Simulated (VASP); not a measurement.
Here is a VASP 6.6.1 calculation.

The input POSCAR:

```
KYbS2
1.0
    3.9645060000     -0.0165460000     -0.0320740000
   -1.9965820000      3.3831020000     -0.0354520000
   -0.0486260000     -2.3577250000      7.2537740000
Yb K S
1 1 2
Direct
    0.5119490000      0.0150990000      0.5023190000
    0.9585720000      0.9882530000      0.0066220000
    0.2519460000      0.4533520000      0.7065770000
    0.7190650000      0.5220170000      0.3112650000
```

The input INCAR.step1:

```
PREC = Accurate
ENCUT = 520
EDIFF = 1E-6
ISMEAR = 1
SIGMA = 0.013
LREAL = False
LASPH = True
NELM = 150
ALGO = Normal
ISIF = 2
LWAVE = False
LCHARG = True
ISPIN = 2
MAGMOM = 1 0 0 0
LMAXMIX = 6
LDAU = True
LDAUTYPE = 2
LDAUL = 3 -1 -1
LDAUU = 3.28 0 0
LDAUJ = 0 0 0
LDAUPRINT = 1
GGA = PE
NBANDS = 34
```

File KPOINTS.step1:

```
Automatic mesh
0
Gamma
  5 6 3
  0.5 0 0.5
```

The input INCAR.step2:

```
PREC = Accurate
ENCUT = 520
EDIFF = 1E-6
ISMEAR = -5
SIGMA = 0.013
LREAL = False
LASPH = True
NELM = 150
ALGO = Normal
ISIF = 2
LWAVE = False
LCHARG = False
ISPIN = 2
MAGMOM = 1 0 0 0
LORBIT = 11
LMAXMIX = 6
LDAU = True
LDAUTYPE = 2
LDAUL = 3 -1 -1
LDAUU = 3.28 0 0
LDAUJ = 0 0 0
LDAUPRINT = 1
GGA = PE
NBANDS = 34
NEDOS = 2001
ICHARG = 11
```

The input KPOINTS.step2:

```
Automatic mesh
0
Gamma
  8 9 5
```

Potentials or basis: VASP PAW PBE potentials, release 64 (Yb, K_sv, S).

Run with:

```bash
$ cat potpaw_PBE.64/Yb/POTCAR potpaw_PBE.64/K_sv/POTCAR potpaw_PBE.64/S/POTCAR > POTCAR
$ cp INCAR.step1 INCAR
$ cp KPOINTS.step1 KPOINTS
$ mpirun -np 1 vasp_std > vasp.out
$ cp INCAR.step2 INCAR
$ cp KPOINTS.step2 KPOINTS
$ mpirun -np 1 vasp_std > vasp.out
```

**Question.** Estimate the net moment.

**Answer.** -1.00 μB per cell.

**Question.** Predict the site moments.

**Answer.** Yb -0.78; K -0.00; S -0.06, -0.05 μB.

Eigenvalues of the final occupation matrices:
| site | spin | trace | eigenvalues |
| --- | --- | --- | --- |
| site 1 f | 1 | 6.23 | 0.24 1.00 1.00 1.00 1.00 1.00 1.00 |
| site 1 f | 2 | 7.00 | 1.00 1.00 1.00 1.00 1.00 1.00 1.01 |

Caveat: the k points lie up to 0.38 Å⁻¹ apart; spin-orbit coupling is left out, which moves the levels of the heavy elements. The state reached can hang on the start; a lower one may exist.

Run time: the VASP run behind this (4 atoms in its input) took 53 min of wall time on one MPI rank of Intel Xeon 6975P-C. The host was shared, so the time is rough.
